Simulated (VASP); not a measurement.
AlN: single point with r2SCAN

The system is AlN.

```
CELL_PARAMETERS angstrom
3.08863 0.00000 0.00000
1.54432 2.67483 0.00000
1.54432 0.89161 2.52186
ATOMIC_POSITIONS crystal
Al 0.00000 0.00000 0.00000
N 0.75000 0.75000 0.75000
```

```json
{
 "Program": "VASP 6.6.1",
 "Task": "single point",
 "Functional": "r2SCAN",
 "Potentials or basis": "VASP PAW PBE potentials, release 64 (Al, N)",
 "Cutoff": "660 eV",
 "k mesh": "4 × 4 × 4",
 "Occupations": "gaussian, width 0.01 eV",
 "Spin": "no spin polarisation"
}
```

```json
{
  "Pressure": "-0.1 GPa",
  "Band gap on the k mesh": "3.91 eV (least direct gap 4.88 eV)"
}
```

Levels at points of the mesh, in eV from the valence-band top:
```
           k point  band 2  band 3  band 4  band 5  band 6  band 7
(0.00, 0.00, 0.00)    0.00    0.00    0.00    4.88   13.50   13.50
(0.50, 0.00, 0.00)   -5.91   -0.49   -0.49    8.20   10.81   11.92
(0.50, 0.50, 0.00)   -4.96   -1.81   -1.81    3.91    9.46   15.20
```

It took 22 s on 1 thread of Intel(R) Xeon(R) Processor (Emerald Rapids), with other jobs on the host, peak memory 0.15 GiB.

Caveat: the k points lie up to 0.62 Å⁻¹ apart; the PAW data sets were made with another functional, which shifts forces and pressure a little. A k mesh can miss the band edges.
